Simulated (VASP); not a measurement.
Write the native input for VASP 6.6.1 that does the following.

```yaml
Task: single point
Functional: PBE
Potentials_or_basis: VASP PAW PBE potentials, release 64 (Cd, F)
Cutoff: 600 eV
k_mesh: 12 × 12 × 12
Occupations: gaussian, width 0.05 eV
Spin: no spin polarisation
Dipole_correction: no
Further_INCAR_settings: ALGO = Normal; EDIFF = 1e-06; NBANDS = 20
```

The structure of CdF2 lies in POSCAR:

```
CdF2
1.0
    0.0000000000      2.7285422342      2.7285422342
    2.7285422342      0.0000000000      2.7285422342
    2.7285422342      2.7285422342      0.0000000000
Cd F
1 2
Direct
    0.0000000000      0.0000000000      0.0000000000
    0.2500000000      0.2500000000      0.2500000000
    0.7500000000      0.7500000000      0.7500000000
```

One way to write it, as run:

INCAR

```
PREC     = Accurate       # precision mode
ENCUT    = 600            # plane-wave cutoff, eV
EDIFF    = 1E-6           # SCF threshold, eV
ISMEAR   = 0              # smearing method
SIGMA    = 0.05           # smearing width, eV
LREAL    = False          # projectors in reciprocal space
LASPH    = True           # aspherical terms in the spheres
NELM     = 120            # most SCF steps
ALGO     = Normal         # electronic algorithm
ISIF     = 2              # what is computed and relaxed
LWAVE    = False          # write WAVECAR
LCHARG   = False          # write CHGCAR
GGA      = PE             # functional
NBANDS   = 20             # bands
GGA_COMPAT= False
```

KPOINTS

```
Automatic mesh
0
Gamma
  12 12 12
```

Potentials or basis: VASP PAW PBE potentials, release 64 (Cd, F).

The run is started by

```sh
$ cat potpaw_PBE.64/Cd/POTCAR potpaw_PBE.64/F/POTCAR > POTCAR
$ mpirun -np 1 vasp_std > vasp.out
```

It gave:

```yaml
Pressure: 1.7 GPa
Band_gap_on_the_k_mesh: 2.93 eV (least direct gap 3.48 eV)
```

Wall time 48 s on 1 thread of Intel Xeon 8481C, with other jobs on the host, peak memory 0.21 GiB.
